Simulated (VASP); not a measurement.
# Mn3F2 (P-3m1) in VASP: single point with PBE

Aim: the single point of Mn3F2 with PBE.

All numbers are computed with VASP 6.6.1; they aren't measurements. Logs are shortened: lines on timing, memory, paths and dates and some standing lists are left out, and cuts for length are marked.

### 1 The cell of the first run

Symmetry: P-3m1, No. 164, trigonal system. The conventional cell has a = 3.524 Å, b = 3.524 Å, c = 5.483 Å, α = 90.00°, β = 90.00°, γ = 120.00°. Within 3.2 Å of Mn (site symmetry -3m) lie 6 F at 2.44 Å and 6 Mn at 2.82 Å. Within 2.9 Å of Mn (site symmetry 3m) lie 4 F at 2.12 to 2.19 Å and 6 Mn at 2.58 to 2.82 Å. Within 2.8 Å of F (site symmetry 3m) lie 7 Mn at 2.12 to 2.44 Å.

### 2 Single point, PBE, collinear spin, ferromagnetic start

Contents of INCAR:

```
PREC     = Accurate       # precision mode
ENCUT    = 600            # plane-wave cutoff, eV
EDIFF    = 1E-6           # SCF threshold, eV
ISMEAR   = 0              # smearing method
SIGMA    = 0.1            # smearing width, eV
LREAL    = False          # projectors in reciprocal space
LASPH    = True           # aspherical terms in the spheres
NELM     = 200            # most SCF steps
ALGO     = Normal         # electronic algorithm
ISIF     = 2              # what is computed and relaxed
LWAVE    = False          # write WAVECAR
LCHARG   = True           # write CHGCAR
ISPIN    = 2              # spin polarisation
MAGMOM   = 4 4 4 0 0      # initial moments
LORBIT   = 11             # projections on sites
LMAXMIX  = 4              # l up to which the mixer works
GGA      = PE             # functional
LELF     = True           # ELF
LVHAR    = True         
NBANDS   = 38             # bands
GGA_COMPAT= False
```

Contents of KPOINTS:

```
regular mesh
0
Gamma
  6 6 4
```

Contents of POSCAR:

```
Mn3F2
1.0
    3.5238379255      0.0000000000      0.0000000000
   -1.7619189628      3.0517331623      0.0000000000
    0.0000000000      0.0000000000      5.4825194121
Mn F
3 2
Direct
    0.0000000000      0.0000000000      0.0000000000
    0.3333333333      0.6666666667      0.6450000000
    0.6666666667      0.3333333333      0.3550000000
    0.3333333333      0.6666666667      0.2450000000
    0.6666666667      0.3333333333      0.7550000000
```

Potentials or basis: VASP PAW PBE potentials, release 64 (Mn_pv, F).

Run with:

```bash
$ cat potpaw_PBE.64/Mn_pv/POTCAR potpaw_PBE.64/F/POTCAR > POTCAR
$ mpirun -np 1 vasp_std > vasp.out
```

OUTCAR:

```text
PREC = Accurate
   ENCUT = 600
   EDIFF = 1E-6
   ISMEAR = 0
   LREAL = False
   LASPH = True
   NELM = 200
   ISIF = 2
   ISPIN = 2
   LORBIT = 11
   GGA = PE

 ion  position               nearest neighbor table
   1  0.000  0.000  0.000-   4 2.44   5 2.44   5 2.44   4 2.44   5 2.44   4 2.44   2 2.82   3 2.82
                             2 2.82   3 2.82   3 2.82   2 2.82
   2  0.333  0.667  0.645-   5 2.12   5 2.12   5 2.12   4 2.19   3 2.58   3 2.58   3 2.58   1 2.82
                             1 2.82   1 2.82
   3  0.667  0.333  0.355-   4 2.12   4 2.12   4 2.12   5 2.19   2 2.58   2 2.58   2 2.58   1 2.82
                             1 2.82   1 2.82
   4  0.333  0.667  0.245-   3 2.12   3 2.12   3 2.12   2 2.19   1 2.44   1 2.44   1 2.44
   5  0.667  0.333  0.755-   2 2.12   2 2.12   2 2.12   3 2.19   1 2.44   1 2.44   1 2.44

  LATTYP: Found a hexagonal cell.
 ALAT       =     3.5238379255
 C/A-ratio  =     1.5558375635

  Lattice vectors:

 A1 = (   3.5238379255,   0.0000000000,   0.0000000000)
 A2 = (  -1.7619189628,   3.0517331623,   0.0000000000)
 A3 = (   0.0000000000,   0.0000000000,   5.4825194121)

Analysis of symmetry for initial positions (statically):
=====================================================================
 Subroutine PRICEL returns:
 Original cell was already a primitive cell.

 Routine SETGRP: Setting up the symmetry group for a
 hexagonal supercell.

 Subroutine GETGRP returns: Found 12 space group operations
 (whereof 12 operations were pure point group operations)
 out of a pool of 24 trial point group operations.

The static configuration has the point symmetry D_3d.

Analysis of symmetry for dynamics (positions and initial velocities):
=====================================================================
 Subroutine PRICEL returns:
 Original cell was already a primitive cell.

 Routine SETGRP: Setting up the symmetry group for a
 hexagonal supercell.

 Subroutine GETGRP returns: Found 12 space group operations
 (whereof 12 operations were pure point group operations)
 out of a pool of 24 trial point group operations.

The dynamic configuration has the point symmetry D_3d.

Analysis of structural, dynamic, and magnetic symmetry:
=====================================================================
 Subroutine PRICEL returns:
 Original cell was already a primitive cell.

 Routine SETGRP: Setting up the symmetry group for a
 hexagonal supercell.

 Subroutine GETGRP returns: Found 12 space group operations
 (whereof 12 operations were pure point group operations)
 out of a pool of 24 trial point group operations.

The overall configuration has the point symmetry D_3d.

 Subroutine INISYM returns: Found 12 space group operations
 (whereof 12 operations are pure point group operations),
 and found     1 'primitive' translations

----------------------------------------------------------------------------------------

                                     Primitive cell

  volume of cell :      58.9580

  direct lattice vectors                    reciprocal lattice vectors
     3.523837926  0.000000000  0.000000000     0.283781497  0.163841323  0.000000000
    -1.761918963  3.051733162  0.000000000     0.000000000  0.327682647  0.000000000
     0.000000000  0.000000000  5.482519412     0.000000000  0.000000000  0.182397895

  length of vectors
     3.523837926  3.523837926  5.482519412     0.327682647  0.327682647  0.182397895

  position of ions in fractional coordinates (direct lattice)
     0.000000000  0.000000000  0.000000000
     0.333333333  0.666666667  0.645000000
     0.666666667  0.333333333  0.355000000
     0.333333333  0.666666667  0.245000000
     0.666666667  0.333333333  0.755000000

  ion indices of the primitive-cell ions
   primitive index   ion index
                 1           1
                 2           2
                 3           3
                 4           4
                 5           5

----------------------------------------------------------------------------------------

 KPOINTS: regular mesh

Automatic generation of k-mesh.
 Grid dimensions read from file:
 generate k-points for:    6    6    4

 Generating k-lattice:

  Cartesian coordinates                     Fractional coordinates (reciprocal lattice)
     0.047296916  0.027306887  0.000000000     0.166666667 -0.000000000  0.000000000
     0.000000000  0.054613774  0.000000000     0.000000000  0.166666667  0.000000000
     0.000000000  0.000000000  0.045599474     0.000000000  0.000000000  0.250000000

  Length of vectors
     0.054613774  0.054613774  0.045599474

  Shift w.r.t. Gamma in fractional coordinates (k-lattice)
     0.000000000  0.000000000  0.000000000

 Subroutine IBZKPT returns following result:
 ===========================================

 Found     24 irreducible k-points:

 Following reciprocal coordinates:
            Coordinates               Weight
  0.000000  0.000000  0.000000      1.000000
  0.166667  0.000000  0.000000      6.000000
  0.333333  0.000000  0.000000      6.000000
  0.500000  0.000000  0.000000      3.000000
  0.166667  0.166667  0.000000      6.000000
  0.333333  0.166667  0.000000     12.000000
[... 16 lines left out ...]
  0.333333  0.166667  0.500000     12.000000
  0.333333  0.333333  0.500000      2.000000
   k-points           NKPTS =     24   k-points in BZ     NKDIM =     24   number of bands    NBANDS=     38
   number of dos      NEDOS =    301   number of ions     NIONS =      5
   total plane-waves  NPLWV =  37632
   dimension x,y,z NGX =    28 NGY =   28 NGZ =   48
   dimension x,y,z NGXF=    56 NGYF=   56 NGZF=   96
   ions per type =               3   2
   NGX,Y,Z   is equivalent  to a cutoff of  13.21, 13.21, 14.55 a.u.
   NGXF,Y,Z  is equivalent  to a cutoff of  26.42, 26.42, 29.11 a.u.
 SYSTEM =  unknown system
   PREC   = accura    normal or accurate (medium, high low for compatibility)
   ISTART =      0    job   : 0-new  1-cont  2-samecut
   ICHARG =      2    charge: 1-file 2-atom 10-const
   ISPIN  =      2    spin polarized calculation?
   LNONCOLLINEAR =      F non collinear calculations
   LSORBIT =      F    spin-orbit coupling
   LASPH  =      T    aspherical Exc in radial PAW
   ENCUT  =  600.0 eV  44.10 Ry    6.64 a.u.   7.04  7.04 10.95*2*pi/ulx,y,z
   NELM   =    200;   NELMIN=  2; NELMDL= -5     # of ELM steps
   EDIFF  = 0.1E-05   stopping-criterion for ELM
   LREAL  =      F    real-space projection
[... 7 lines left out ...]
   TEBEG  =    0.0;   TEEND  =   0.0 temperature during run
   PSTRESS=    0.0 pullay stress
   NELECT =      53.0000    total number of electrons
   NUPDOWN=      -1.0000    fix difference up-down
   EMIN   =  10.00;   EMAX   =-10.00  energy-range for DOS
   EFERMI =   0.00;   METHOD = LEGACY
   ISMEAR =     0;   SIGMA  =   0.10  broadening in eV -4-tet -1-fermi 0-gaus
   EFERMI_NEDOS =   21; number of points for ismear=-14 and -15
   IALGO  =     38    algorithm
   IMIX   =      4    mixing-type and parameters
     AMIX     =   0.40;   BMIX     =  1.00
     AMIX_MAG =   1.60;   BMIX_MAG =  1.00
  volume/ion in A,a.u.               =      11.79        79.57
  Fermi-wavevector in a.u.,A,eV,Ry     =   1.579984  2.985736 33.964877  2.496348
  Thomas-Fermi vector in A             =   2.680280
   LORBIT       =     11    0 simple, 1 ext, 2 COOP (PROOUT), +10 PAW based schemes
   GGA     = PE    functional components
   LHFCALC =     F    Hartree Fock is set to
   AEXX    =    0.0000 exact exchange contribution
   IVDW    =     0    specifies the selected vdW correction
   LEPSILON=     F    determine dielectric tensor
   LRPA    =     F    only Hartree local field effects (RPA)
 spin polarized calculation
 Gauss-broadening in eV      SIGMA  =   0.10
  energy-cutoff  :      600.00
  volume of cell :       58.96
 maximum number of plane-waves:      1983
   NGX = 15   NGY = 15   NGZ = 21

 number of electron      52.9999986 magnetization      12.1859347

 Free energy of the ion-electron system (eV)
  ---------------------------------------------------
  ext. energy  EPLUGINS =         0.00000000
  ---------------------------------------------------
  free energy    TOTEN  =       -30.65426436 eV

  energy without entropy =      -30.63749734  energy(sigma->0) =      -30.64588085

 E-fermi :   7.5977     XC(G=0): -11.8376

 val. band max:        7.5815690153   @ k =   0.3333   0.3333   0.2500
 cond. band min:       7.6115588561   @ k =   0.0000   0.3333   0.2500
 fundamental gap:      0.0299898409
 Fermi energy:         7.5977005091

 spin component 1

 k-point     1 :       0.0000    0.0000    0.0000
  band No.  band energies     occupation
      1     -42.0407      1.00000
      2     -41.9806      1.00000
      3     -41.9805      1.00000
      4     -41.7472      1.00000
      5     -41.7472      1.00000
      6     -41.6924      1.00000
[... 30 lines left out ...]
     37      16.8533      0.00000
     38      18.3180      0.00000

 k-point     2 :       0.1667    0.0000    0.0000
  band No.  band energies     occupation
      1     -42.0411      1.00000
      2     -41.9854      1.00000
      3     -41.9820      1.00000
      4     -41.7518      1.00000
      5     -41.7508      1.00000
      6     -41.7078      1.00000
[... 30 lines left out ...]
     37      16.1339      0.00000
     38      17.1469      0.00000
[... 859 lines left out ...]
     37      13.5739      0.00000
     38      14.3559      0.00000

 k-point    24 :       0.3333    0.3333    0.5000
  band No.  band energies     occupation
      1     -42.0409      1.00000
      2     -41.9946      1.00000
      3     -41.9946      1.00000
      4     -41.7691      1.00000
      5     -41.7544      1.00000
      6     -41.7544      1.00000
[... 30 lines left out ...]
     37      12.0651      0.00000
     38      12.0651      0.00000
 Fermi energy:         7.5977005091

 spin component 2

 k-point     1 :       0.0000    0.0000    0.0000
  band No.  band energies     occupation
      1     -37.9770      1.00000
      2     -37.8979      1.00000
      3     -37.8979      1.00000
      4     -37.8887      1.00000
      5     -37.8031      1.00000
      6     -37.8031      1.00000
[... 30 lines left out ...]
     37      18.4786      0.00000
     38      19.9050      0.00000

 k-point     2 :       0.1667    0.0000    0.0000
  band No.  band energies     occupation
      1     -37.9804      1.00000
      2     -37.9240      1.00000
      3     -37.9017      1.00000
      4     -37.8675      1.00000
      5     -37.8143      1.00000
      6     -37.8048      1.00000
[... 30 lines left out ...]
     37      17.5823      0.00000
     38      18.8567      0.00000
[... 859 lines left out ...]
     37      15.1861      0.00000
     38      15.9964      0.00000

 k-point    24 :       0.3333    0.3333    0.5000
  band No.  band energies     occupation
      1     -37.9783      1.00000
      2     -37.9465      1.00000
      3     -37.9465      1.00000
      4     -37.8472      1.00000
      5     -37.8472      1.00000
      6     -37.8182      1.00000
[... 30 lines left out ...]
     37      13.9531      0.00000
     38      13.9531      0.00000

------------------------ aborting loop because EDIFF is reached ----------------------------------------

  FORCE on cell =-STRESS in cart. coord.  units (eV):
  Direction    XX          YY          ZZ          XY          YZ          ZX
  --------------------------------------------------------------------------------------
  -------------------------------------------------------------------------------------
  Total        7.5443621      7.5443621      9.4432870     -0.0000000      0.0000000      0.0000000
  in kB      205.0172692    205.0172692    256.6203610     -0.0000000      0.0000000      0.0000000
  external PRESSURE =     222.2182998 kB  Pullay stress =       0.0000000 kB

 VOLUME and BASIS-vectors are now :
 -----------------------------------------------------------------------------
  energy-cutoff  :      600.00
  volume of cell :       58.96
      direct lattice vectors                 reciprocal lattice vectors
     3.523837926  0.000000000  0.000000000     0.283781497  0.163841323  0.000000000
    -1.761918963  3.051733162  0.000000000     0.000000000  0.327682647  0.000000000
     0.000000000  0.000000000  5.482519412     0.000000000  0.000000000  0.182397895

 POSITION                                       TOTAL-FORCE (eV/Angst)
 -----------------------------------------------------------------------------------
      0.00000      0.00000      0.00000        -0.000000      0.000000     -0.000000
     -0.00000      2.03449      3.53623        -0.000000      0.000000      0.735803
      1.76192      1.01724      1.94629         0.000000     -0.000000     -0.735803
     -0.00000      2.03449      1.34322        -0.000000      0.000000     -0.672395
      1.76192      1.01724      4.13930        -0.000000     -0.000000      0.672395
 -----------------------------------------------------------------------------------
    total drift:                                0.000000      0.000000      0.000000

  FREE ENERGIE OF THE ION-ELECTRON SYSTEM (eV)
  ---------------------------------------------------
  free  energy   TOTEN  =       -30.6542643624 eV

  energy  without entropy=      -30.6374973392  energy(sigma->0) =      -30.64588085

 total charge

# of ion       s       p       d       tot
------------------------------------------
    1        0.250   6.096   5.142  11.488
    2        0.243   6.172   5.217  11.632
    3        0.243   6.172   5.217  11.632
    4        1.760   4.322   0.000   6.082
    5        1.760   4.322   0.000   6.082
--------------------------------------------------
tot          4.256  27.084  15.575  46.915

 magnetization (x)

# of ion       s       p       d       tot
------------------------------------------
    1        0.033   0.030   3.837   3.900
    2        0.028   0.025   3.663   3.715
    3        0.028   0.025   3.663   3.715
    4        0.015   0.133   0.000   0.149
    5        0.015   0.133   0.000   0.149
--------------------------------------------------
tot          0.119   0.346  11.163  11.628
```

It took 3 min on 1 thread of Intel Xeon 8481C, shared host; peak memory 0.26 GiB.

Results:

```
Free energy                                           : -30.6543 eV
Pressure                                              : 22.2 GPa
Largest force                                         : 0.736 eV/Å
Net moment                                            : 12.19 μB per cell
Site moments                                          : Mn +3.90, +3.71 (each value once); F +0.15 μB
Valence electrons inside the program's atomic spheres : Mn 11.49, 11.63 (each value once); F 6.08
```

Forces on the atoms (eV/Å):
```
Mn   0.000  0.000  0.000
Mn   0.000  0.000  0.736
Mn   0.000  0.000 -0.736
F    0.000  0.000 -0.672
F    0.000  0.000  0.672
```

Levels at points of the mesh, in eV from the Fermi level:
Spin up:
```tsv
k point	band 30	band 31	band 32	band 33	band 34	band 35	band 36	band 37
(0.00, 0.00, 0.00)	-0.98	-0.98	-0.46	-0.46	0.65	2.40	9.26	9.26
(0.50, 0.00, 0.00)	-0.89	-0.83	-0.25	0.99	1.58	4.63	5.14	6.51
(0.00, 0.00, 0.50)	-1.11	-0.49	-0.49	-0.28	-0.28	4.78	8.39	8.39
(0.50, 0.00, 0.50)	-1.04	-1.00	-0.59	1.36	1.49	2.70	3.82	8.53
```
Spin down:
| k point | band 17 | band 18 | band 19 | band 20 | band 21 | band 22 | band 23 | band 24 | band 25 | band 26 |
| --- | --- | --- | --- | --- | --- | --- | --- | --- | --- | --- |
| (0.00, 0.00, 0.00) | -7.74 | -3.58 | -0.55 | -0.55 | -0.07 | 1.54 | 1.71 | 1.71 | 1.72 | 1.72 |
| (0.50, 0.00, 0.00) | -8.01 | -1.29 | -0.37 | -0.03 | 0.03 | 0.46 | 0.92 | 0.99 | 1.54 | 1.95 |
| (0.00, 0.00, 0.50) | -8.01 | -1.82 | -1.40 | 0.14 | 0.14 | 0.25 | 0.25 | 0.59 | 1.71 | 1.71 |
| (0.50, 0.00, 0.50) | -7.91 | -0.93 | -0.43 | -0.22 | 0.45 | 0.52 | 1.19 | 1.49 | 1.57 | 1.80 |

Caveat: the stress differs along the axes, from 21 to 26 GPa; the run started ferromagnetic, and an antiferromagnetic order may lie lower in energy. With open d or f shells a metallic result of PBE can be an artefact of self-interaction; +U or a hybrid may open a gap.
